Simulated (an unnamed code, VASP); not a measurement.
**WS2: VASP beside the unnamed code**

File INCAR:

```
SYSTEM = WS2
ALGO = Normal ; DIPOL = 0.5 0.5 0.366
EDIFF = 1E-6 ; ENCUT = 400
GGA = PS ; GGA_COMPAT = .FALSE.
IDIPOL = 3 ; ISIF = 2
ISMEAR = 0 ; IVDW = 12
LASPH = .TRUE. ; LCHARG = .FALSE.
LDIPOL = .TRUE. ; LREAL = .FALSE.
LWAVE = .FALSE. ; NBANDS = 20
NELM = 120 ; NELMDL = -8
PREC = Accurate ; SIGMA = 0.04
```

The input KPOINTS:

```
k-points
0
G
  12 12 1
  0 0 0
```

File POSCAR:

```
WS2
1.0
    3.1525916667      0.0000000000      0.0000000000
   -1.5762958334      2.7302244712      0.0000000000
    0.0000000000      0.0000000000     24.5400000000
S W
2 1
Direct
    0.6666666667      0.3333333333      0.3021438601
    0.6666666667      0.3333333333      0.4293047905
    0.3333333333      0.6666666667      0.3657844180
```

Input for the unnamed code:

```yaml
crystal:
  lattice:
    - [3.1525916667, 0.0, 0.0]
    - [-1.5762958334, 2.7302244712, 0.0]
    - [0.0, 0.0, 24.54]
  atoms:
    - { symbol: S, position: [0.6666666667, 0.3333333333, 0.3021438601] }
    - { symbol: W, position: [0.3333333333, 0.6666666667, 0.365784418] }
    - { symbol: S, position: [0.6666666667, 0.3333333333, 0.4293047905] }
basis:
  ecutwfc: 420
kpoints:
  mp_grid: { grid: [12, 12, 1] }
hamiltonian:
  xc: pbesol
  dispersion: d3bj
  pseudopotentials: { kind: paw, paw: { folder: soft_1 } }
scf:
  occupations: { method: gaussian, width: 0.04 }
  n_extra_bands: 7
  max_iter: 160
output:
  forces: true
  eigenvalues: true
  write_density: true
  write_potential: true
  elf: true
  volumetric_format: npy
efield:
  axis: 3
  dipole_correction: true
```

Alike in both runs: task single point; functional PBEsol; dispersion D3(BJ); k mesh 12 × 12 × 1; occupations gaussian, width 0.04 eV; no spin polarisation.

|  | VASP | unnamed code |
| --- | --- | --- |
| version | VASP 6.6.1 | unnamed code |
| potentials or method | VASP PAW PBE potentials, release 64 (S, W_sv), cutoff 400 eV | scalar-relativistic, plane waves, PAW |
| valence electrons in the cell | 26 | 26 |

```tsv
	VASP	unnamed code	unnamed code less VASP
gap on the k mesh at the Fermi level (eV)	1.90	1.89	-0.004
least direct gap on the mesh (eV)	1.90	1.89	-0.004
rms of the force components (eV/Å)	0.033	0.026	-0.0070
```

VASP's potentials were made for PBE, not for PBEsol, and the unnamed code warns of the same on its side. The unnamed code's warnings: xc potential rough in thin density.

Spin-orbit coupling is off throughout.

Run times:

- unnamed code: 6.2 s of wall time on 2 threads of an AMD EPYC 7R43 (Zen 3), started by `dft run input.yaml --threads 2 --pin off --max-ram 5120MiB --backend cpu --events-out ev --progress --plain --runs-dir out`.

Each run was timed once on a host shared with other jobs, which can slow it. A time includes anything else that the run computed. The unnamed code was a development build.
